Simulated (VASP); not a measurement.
# Si2B3 (P-3m1) in VASP: settings compared

Aim: see how the results for Si2B3 move with the level of theory and the settings. Levels: r2SCAN, PBE. Tasks: single point, relaxation of cell and atoms.

All numbers are computed with VASP 6.6.1; they aren't measurements. Logs are shortened: lines on timing, memory, paths and dates and some standing lists are left out, and cuts for length are marked.

## (1) The cell of the first run

It takes space group P-3m1 (No. 164, trigonal). The conventional cell has a = 3.071 Å, b = 3.071 Å, c = 5.786 Å, α = 90.00°, β = 90.00°, γ = 120.00°. Within 2.6 Å of Si (site symmetry 3m) lie 7 B at 1.96 to 2.41 Å. B (site symmetry -3m) has 6 Si at 2.08 Å within 2.8 Å. Within 2.5 Å of B (site symmetry 3m) lie 3 B at 1.80 Å and 4 Si at 1.96 to 2.41 Å.

## (2) Single point, r2SCAN

Contents of POSCAR:

```
Si2B3
1.0
    3.0708092472      0.0000000000      0.0000000000
   -1.5354046236      2.6593988183      0.0000000000
    0.0000000000      0.0000000000      5.7861005064
Si B
2 3
Direct
    0.6666666667      0.3333333333      0.8107657715
    0.3333333333      0.6666666667      0.1892342285
    0.0000000000      0.0000000000      0.0000000000
    0.3333333333      0.6666666667      0.5288136195
    0.6666666667      0.3333333333      0.4711863805
```

Contents of INCAR.step1:

```
SYSTEM = Si2B3
ALGO     = Normal         ! electronic algorithm
EDIFF    = 1E-5           ! SCF threshold, eV
ENCUT    = 550            ! plane-wave cutoff, eV
GGA      = PE             ! functional
GGA_COMPAT= .False.      
ISMEAR   = 0              ! smearing method
LASPH    = .True.         ! aspherical terms in the spheres
LCHARG   = .False.        ! write CHGCAR
LREAL    = .False.        ! projectors in reciprocal space
LWAVE    = .True.         ! write WAVECAR
NBANDS   = 16             ! bands
NELM     = 120            ! most SCF steps
PREC     = Accurate       ! precision mode
SIGMA    = 0.1            ! smearing width, eV
```

Contents of INCAR.step2:

```
SYSTEM = Si2B3
ALGO     = Normal         ! electronic algorithm
EDIFF    = 1E-6           ! SCF threshold, eV
ENCUT    = 550            ! plane-wave cutoff, eV
GGA_COMPAT= .False.      
ISIF     = 2              ! what is computed and relaxed
ISMEAR   = 0              ! smearing method
ISTART   = 1            
LASPH    = .True.         ! aspherical terms in the spheres
LCHARG   = .False.        ! write CHGCAR
LMIXTAU  = .True.       
LREAL    = .False.        ! projectors in reciprocal space
LWAVE    = .False.        ! write WAVECAR
METAGGA  = R2SCAN         ! meta-GGA
NBANDS   = 16             ! bands
NELM     = 120            ! most SCF steps
PREC     = Accurate       ! precision mode
SIGMA    = 0.1            ! smearing width, eV
```

Contents of KPOINTS:

```
k-points
0
Gamma
  12 12 6
  0 0 0
```

Potentials or basis: VASP PAW PBE potentials, release 64 (Si, B).

Run with:

```
cat potpaw_PBE.64/Si/POTCAR potpaw_PBE.64/B/POTCAR > POTCAR
cp INCAR.step1 INCAR
mpirun -np 1 vasp_std > vasp.out
cp INCAR.step2 INCAR
mpirun -np 1 vasp_std > vasp.out
```

OUTCAR:

```text
SYSTEM = Si2B3
   EDIFF = 1E-6
   ENCUT = 550
   ISIF = 2
   ISMEAR = 0
   ISTART = 1
   LASPH = .True.
   LREAL = .False.
   METAGGA = R2SCAN
   NELM = 120
   PREC = Accurate

 ion  position               nearest neighbor table
   1  0.667  0.333  0.811-   5 1.96   3 2.08   3 2.08   3 2.08   4 2.41   4 2.41   4 2.41   2 2.82
                             2 2.82   2 2.82
   2  0.333  0.667  0.189-   4 1.96   3 2.08   3 2.08   3 2.08   5 2.41   5 2.41   5 2.41   1 2.82
                             1 2.82   1 2.82
   3  0.000  0.000  0.000-   1 2.08   2 2.08   1 2.08   2 2.08   1 2.08   2 2.08
   4  0.333  0.667  0.529-   5 1.80   5 1.80   5 1.80   2 1.96   1 2.41   1 2.41   1 2.41
   5  0.667  0.333  0.471-   4 1.80   4 1.80   4 1.80   1 1.96   2 2.41   2 2.41   2 2.41

  LATTYP: Found a hexagonal cell.
 ALAT       =     3.0708092472
 C/A-ratio  =     1.8842266128

  Lattice vectors:

 A1 = (   3.0708092472,   0.0000000000,   0.0000000000)
 A2 = (  -1.5354046236,   2.6593988183,   0.0000000000)
 A3 = (   0.0000000000,   0.0000000000,   5.7861005064)

Analysis of symmetry for initial positions (statically):
=====================================================================
 Subroutine PRICEL returns:
 Original cell was already a primitive cell.

 Routine SETGRP: Setting up the symmetry group for a
 hexagonal supercell.

 Subroutine GETGRP returns: Found 12 space group operations
 (whereof 12 operations were pure point group operations)
 out of a pool of 24 trial point group operations.

The static configuration has the point symmetry D_3d.

Analysis of symmetry for dynamics (positions and initial velocities):
=====================================================================
 Subroutine PRICEL returns:
 Original cell was already a primitive cell.

 Routine SETGRP: Setting up the symmetry group for a
 hexagonal supercell.

 Subroutine GETGRP returns: Found 12 space group operations
 (whereof 12 operations were pure point group operations)
 out of a pool of 24 trial point group operations.

The dynamic configuration has the point symmetry D_3d.

 Subroutine INISYM returns: Found 12 space group operations
 (whereof 12 operations are pure point group operations),
 and found     1 'primitive' translations

----------------------------------------------------------------------------------------
[... 93 lines left out ...]
   ISPIN  =      1    spin polarized calculation?
   LNONCOLLINEAR =      F non collinear calculations
   LSORBIT =      F    spin-orbit coupling
   LASPH  =      T    aspherical Exc in radial PAW
   ENCUT  =  550.0 eV  40.42 Ry    6.36 a.u.   5.87  5.87 11.06*2*pi/ulx,y,z
   NELM   =    120;   NELMIN=  2; NELMDL=  0     # of ELM steps
   EDIFF  = 0.1E-05   stopping-criterion for ELM
   LREAL  =      F    real-space projection
[... 7 lines left out ...]
   TEBEG  =    0.0;   TEEND  =   0.0 temperature during run
   PSTRESS=    0.0 pullay stress
   NELECT =      17.0000    total number of electrons
   NUPDOWN=      -1.0000    fix difference up-down
   EMIN   =  10.00;   EMAX   =-10.00  energy-range for DOS
   EFERMI =   0.00;   METHOD = LEGACY
   ISMEAR =     0;   SIGMA  =   0.10  broadening in eV -4-tet -1-fermi 0-gaus
   EFERMI_NEDOS =   21; number of points for ismear=-14 and -15
   IALGO  =     38    algorithm
   IMIX   =      4    mixing-type and parameters
     AMIX     =   0.40;   BMIX     =  1.00
     AMIX_MAG =   1.60;   BMIX_MAG =  1.00
  volume/ion in A,a.u.               =       9.45        63.77
  Fermi-wavevector in a.u.,A,eV,Ry     =   1.164350  2.200303 18.445581  1.355712
  Thomas-Fermi vector in A             =   2.300889
   LORBIT       =      0    0 simple, 1 ext, 2 COOP (PROOUT), +10 PAW based schemes
   METAGGA = R2SCAN    functional components
   LHFCALC =     F    Hartree Fock is set to
   AEXX    =    0.0000 exact exchange contribution
   IVDW    =     0    specifies the selected vdW correction
   LEPSILON=     F    determine dielectric tensor
   LRPA    =     F    only Hartree local field effects (RPA)
 non-spin polarized calculation
 Gauss-broadening in eV      SIGMA  =   0.10
  energy-cutoff  :      550.00
  volume of cell :       47.25
 maximum number of plane-waves:      1410
   NGX = 11   NGY = 11   NGZ = 23

 number of electron      17.0000000 magnetization

 Free energy of the ion-electron system (eV)
  ---------------------------------------------------
  ext. energy  EPLUGINS =         0.00000000
  ---------------------------------------------------
  free energy    TOTEN  =       -37.83352783 eV

  energy without entropy =      -37.82692802  energy(sigma->0) =      -37.83022793

 E-fermi :   9.1816     XC(G=0): -12.3739

 val. band max:        9.1785824955   @ k =   0.0000   0.3333   0.1667
 cond. band min:       9.1989351900   @ k =   0.4167   0.0833   0.0000
 fundamental gap:      0.0203526945
 Fermi energy:         9.1815722033

 k-point     1 :       0.0000    0.0000    0.0000
  band No.  band energies     occupation
      1      -7.1883      2.00000
      2      -3.4554      2.00000
      3      -2.5540      2.00000
      4       6.7650      2.00000
      5       8.4689      2.00000
      6       8.4690      2.00000
[... 433 lines left out ...]
      3      -0.9685      2.00000
      4       5.4953      2.00000
      5       6.2553      2.00000
      6       7.2614      2.00000
[... 8 lines left out ...]
     15      16.3706      0.00000
     16      17.7153      0.00000

 [... further k-points ...]

------------------------ aborting loop because EDIFF is reached ----------------------------------------

  FORCE on cell =-STRESS in cart. coord.  units (eV):
  Direction    XX          YY          ZZ          XY          YZ          ZX
  --------------------------------------------------------------------------------------
  -------------------------------------------------------------------------------------
  Total       -0.4367058     -0.4367058     -1.4272767      0.0000000      0.0000000      0.0000000
  in kB      -14.8073459    -14.8073459    -48.3945526      0.0000000      0.0000000      0.0000000
  external PRESSURE =     -26.0030815 kB  Pullay stress =       0.0000000 kB

 VOLUME and BASIS-vectors are now :
 -----------------------------------------------------------------------------
  energy-cutoff  :      550.00
  volume of cell :       47.25
      direct lattice vectors                 reciprocal lattice vectors
     3.070809247  0.000000000  0.000000000     0.325647059  0.188012417  0.000000000
    -1.535404624  2.659398818  0.000000000     0.000000000  0.376024834  0.000000000
     0.000000000  0.000000000  5.786100506     0.000000000  0.000000000  0.172827969

 POSITION                                       TOTAL-FORCE (eV/Angst)
 -----------------------------------------------------------------------------------
      1.53540      0.88647      4.69117        -0.000000      0.000000      0.031121
     -0.00000      1.77293      1.09493        -0.000000     -0.000000     -0.031121
      0.00000      0.00000      0.00000         0.000000      0.000000      0.000000
     -0.00000      1.77293      3.05977         0.000000      0.000000     -0.065796
      1.53540      0.88647      2.72633         0.000000     -0.000000      0.065796
 -----------------------------------------------------------------------------------
    total drift:                               -0.000000     -0.000000     -0.000000

  FREE ENERGIE OF THE ION-ELECTRON SYSTEM (eV)
  ---------------------------------------------------
  free  energy   TOTEN  =       -37.8335278332 eV

  energy  without entropy=      -37.8269280174  energy(sigma->0) =      -37.83022793
```

Run time: 82 s. Hardware: 1 thread of Intel Xeon 6975P-C (Granite Rapids), shared host; peak memory 0.21 GiB.

What came out:

```yaml
Free_energy: -37.8335 eV
Pressure: -2.6 GPa
Largest_force: 0.066 eV/Å
Band_gap_on_the_k_mesh: zero (an odd number of electrons rules out a gap without spin polarisation)
```

Forces on the atoms (eV/Å):
```
Si   0.000  0.000  0.031
Si   0.000  0.000 -0.031
B    0.000  0.000  0.000
B    0.000  0.000 -0.066
B    0.000  0.000  0.066
```

Levels at points of the mesh, in eV from the Fermi level:
```csv
k point,band 5,band 6,band 7,band 8,band 9,band 10,band 11,band 12
"(0.00, 0.00, 0.00)",-0.71,-0.71,0.38,0.38,2.09,5.05,5.05,6.22
"(0.50, 0.00, 0.00)",-6.60,-6.19,-3.90,-1.66,0.84,1.44,3.24,3.54
"(0.00, 0.00, 0.50)",-0.65,-0.65,0.48,0.48,4.09,4.09,5.83,5.98
"(0.50, 0.00, 0.50)",-4.36,-3.28,-2.82,-2.78,-1.88,-0.52,2.51,3.46
```

Caveat: the PAW data sets were made with another functional, which shifts forces and pressure a little; an odd number of electrons without spin polarisation forces a metal; a magnetic or distorted state may lie lower.

## (3) Relaxation of cell and atoms, PBE

This run uses another cell than the first one, of 9.50 Å³/atom.

Contents of INCAR:

```
SYSTEM = Si2B3
ALGO     = Normal         ! electronic algorithm
EDIFF    = 1E-7           ! SCF threshold, eV
EDIFFG   = -0.01          ! ionic threshold
ENCUT    = 500            ! plane-wave cutoff, eV
GGA      = PE             ! functional
GGA_COMPAT= .FALSE.      
IBRION   = 2              ! ionic algorithm
ISIF     = 3              ! what is computed and relaxed
ISMEAR   = 0              ! smearing method
LASPH    = .TRUE.         ! aspherical terms in the spheres
LCHARG   = .FALSE.        ! write CHGCAR
LREAL    = .FALSE.        ! projectors in reciprocal space
LWAVE    = .FALSE.        ! write WAVECAR
NELM     = 120            ! most SCF steps
NELMIN   = 4            
NSW      = 100            ! ionic steps
PREC     = Accurate       ! precision mode
SIGMA    = 0.1            ! smearing width, eV
```

Contents of KPOINTS:

```
k-points
0
G
  12 12 6
  0 0 0
```

Contents of POSCAR:

```
Si2B3
1.0
    3.0842310312      0.0000000000      0.0000000000
   -1.5421155156      2.6710224241      0.0000000000
    0.0000000000      0.0000000000      5.7662113389
Si B
2 3
Direct
    0.6666666667      0.3333333333      0.8137327783
    0.3333333333      0.6666666667      0.1862672217
    0.0000000000      0.0000000000      0.0000000000
    0.3333333333      0.6666666667      0.5263043786
    0.6666666667      0.3333333333      0.4736956214
```

Potentials or basis: VASP PAW PBE potentials, release 64 (Si, B).

Run with:

```
cat potpaw_PBE.64/Si/POTCAR potpaw_PBE.64/B/POTCAR > POTCAR
mpirun -np 1 vasp_std > vasp.out
```

Wall time 88 s (1 thread of Intel Xeon 6975P-C (Granite Rapids), shared host); peak memory 0.19 GiB.

The run converged. Its results:

* Free energy: -29.4340 eV
* Relaxed volume: 9.45 Å³/atom
* Relaxed cell: a = 3.070 Å, b = 3.070 Å, c = 5.785 Å, α = 90.00°, β = 90.00°, γ = 120.00°
* Space group after relaxing (to 0.1 Å): P-3m1 (No. 164)
* Energy gained by relaxing: 1.3 meV/atom
* Ionic steps: 11
* Pressure after relaxing: 0.0 GPa
* Largest force after relaxing: 0.005 eV/Å
* Band gap on the k mesh: zero (an odd number of electrons rules out a gap without spin polarisation)

Forces on the atoms (eV/Å):
```
Si   0.000  0.000 -0.001
Si   0.000  0.000  0.001
B    0.000  0.000  0.000
B    0.000  0.000 -0.005
B    0.000  0.000  0.005
```

Stress tensor (GPa, compression positive):
```
 0.02  0.00  0.00
 0.00  0.02  0.00
 0.00  0.00 -0.06
```

Step by step:
```csv
step,energy change (eV),largest force (eV/Å),pressure (GPa),volume (Å³)
1,0.0000,0.1452,-0.13,47.50
2,-0.0044,0.1545,-0.23,47.45
3,-0.0045,0.1553,-0.23,47.45
4,-0.0055,0.1047,0.12,47.33
5,-0.0057,0.0742,0.03,47.36
6,-0.0061,0.0373,-0.13,47.35
7,-0.0062,0.0114,-0.32,47.34
8,-0.0063,0.0097,0.13,47.18
9,-0.0063,0.0102,-0.02,47.23
10,-0.0063,0.0102,-0.03,47.23
11,-0.0063,0.0052,-0.01,47.23
```

Final structure:
```yaml
crystal:
  lattice:
    - [3.07042, 0.00000, 0.00000]
    - [-1.53521, 2.65907, 0.00000]
    - [0.00000, 0.00000, 5.78495]
  atoms:
    - { symbol: Si, position: [0.66667, 0.33333, 0.81069] }
    - { symbol: Si, position: [0.33333, 0.66667, 0.18931] }
    - { symbol: B, position: [0.00000, 0.00000, 0.00000] }
    - { symbol: B, position: [0.33333, 0.66667, 0.52893] }
    - { symbol: B, position: [0.66667, 0.33333, 0.47107] }
```

Levels at points of the mesh, in eV from the Fermi level:
| k point | band 5 | band 6 | band 7 | band 8 | band 9 | band 10 | band 11 | band 12 |
| --- | --- | --- | --- | --- | --- | --- | --- | --- |
| (0.00, 0.00, 0.00) | -0.65 | -0.65 | 0.39 | 0.39 | 1.97 | 4.85 | 4.85 | 5.85 |
| (0.50, 0.00, 0.00) | -6.24 | -5.86 | -3.63 | -1.52 | 0.82 | 1.26 | 3.02 | 3.38 |
| (0.00, 0.00, 0.50) | -0.59 | -0.59 | 0.48 | 0.48 | 3.94 | 3.94 | 5.55 | 5.58 |
| (0.50, 0.00, 0.50) | -4.07 | -3.07 | -2.62 | -2.56 | -1.76 | -0.59 | 2.28 | 3.22 |

Caveat: an odd number of electrons without spin polarisation forces a metal; a magnetic or distorted state may lie lower.

## (4) Single point, PBE

Contents of INCAR:

```
SYSTEM = Si2B3
ALGO = Normal
EDIFF = 1E-6
ENCUT = 500
GGA = PE
GGA_COMPAT = .False.
ISIF = 2
ISMEAR = 0
LASPH = .True.
LCHARG = .True.
LELF = .True.
LREAL = .False.
LVHAR = .True.
LWAVE = .False.
NBANDS = 16
NELM = 120
PREC = Accurate
SIGMA = 0.1
```

Contents of KPOINTS:

```
k-points
0
Gamma
  12 12 6
  0 0 0
```

Contents of POSCAR:

```
Si2B3
1.0
    3.0707504685      0.0000000000      0.0000000000
   -1.5353752343      2.6593479144      0.0000000000
    0.0000000000      0.0000000000      5.7861654855
Si B
2 3
Direct
    0.6666666667      0.3333333333      0.8107630390
    0.3333333333      0.6666666667      0.1892369610
    0.0000000000      0.0000000000      0.0000000000
    0.3333333333      0.6666666667      0.5288123466
    0.6666666667      0.3333333333      0.4711876534
```

Run with:

```
cat potpaw_PBE.64/Si/POTCAR potpaw_PBE.64/B/POTCAR > POTCAR
mpirun -np 1 vasp_std > vasp.out
```

Wall time 51 s (1 thread of Intel Xeon (Emerald Rapids), shared host); peak memory 0.19 GiB.

The run converged. Its results:

```
Free energy            : -29.4339 eV
Pressure               : 0.0 GPa
Largest force          : 0.006 eV/Å
Band gap on the k mesh : zero (an odd number of electrons rules out a gap without spin polarisation)
```

Forces on the atoms (eV/Å):
```
Si   0.000  0.000 -0.006
Si   0.000  0.000  0.006
B    0.000  0.000  0.000
B    0.000  0.000 -0.004
B    0.000  0.000  0.004
```

Stress tensor (GPa, compression positive):
```
 0.00  0.00  0.00
 0.00  0.00  0.00
 0.00  0.00 -0.12
```

Levels at points of the mesh, in eV from the Fermi level:
| k point | band 6 | band 7 | band 8 | band 9 | band 10 | band 11 |
| --- | --- | --- | --- | --- | --- | --- |
| (0.00, 0.00, 0.00) | -0.64 | 0.39 | 0.39 | 1.97 | 4.84 | 4.84 |
| (0.50, 0.00, 0.00) | -5.85 | -3.63 | -1.52 | 0.82 | 1.26 | 3.02 |
| (0.00, 0.00, 0.50) | -0.59 | 0.47 | 0.47 | 3.94 | 3.94 | 5.55 |
| (0.50, 0.00, 0.50) | -3.06 | -2.62 | -2.56 | -1.76 | -0.59 | 2.27 |

Caveat: an odd number of electrons without spin polarisation forces a metal; a magnetic or distorted state may lie lower.

## (5) Summary

```csv
task,level,cell,cutoff (eV),gap on the mesh (eV),pressure (GPa),largest force (eV/Å)
single point,r2SCAN,"a = 3.071, b = 3.071, c = 5.786 Å, angles 90.0, 90.0, 120.0°, 5 atoms, atomic positions A",550,none,-2.6,0.07
relaxation of cell and atoms,PBE,"relaxed from a = 3.084, b = 3.084, c = 5.766 Å, angles 90.0, 90.0, 120.0°, 5 atoms, atomic positions B",500,none,0.0,0.01
single point,PBE,"a = 3.071, b = 3.071, c = 5.786 Å, angles 90.0, 90.0, 120.0°, 5 atoms, atomic positions A",500,none,0.0,0.01
```

Alike in all rows: potentials or basis VASP PAW PBE potentials, release 64 (Si, B); no spin polarisation; k mesh 12 × 12 × 6; smearing gaussian 0.1 eV.

Caveats: an odd number of electrons without spin polarisation forces a metal; a magnetic or distorted state may lie lower; the PAW data sets were made with another functional, which shifts forces and pressure a little (at least some runs).

Absolute energies hang on the potentials; compare differences alone.

The gap in the log of VASP goes by the Fermi energy; the results here count the filled bands.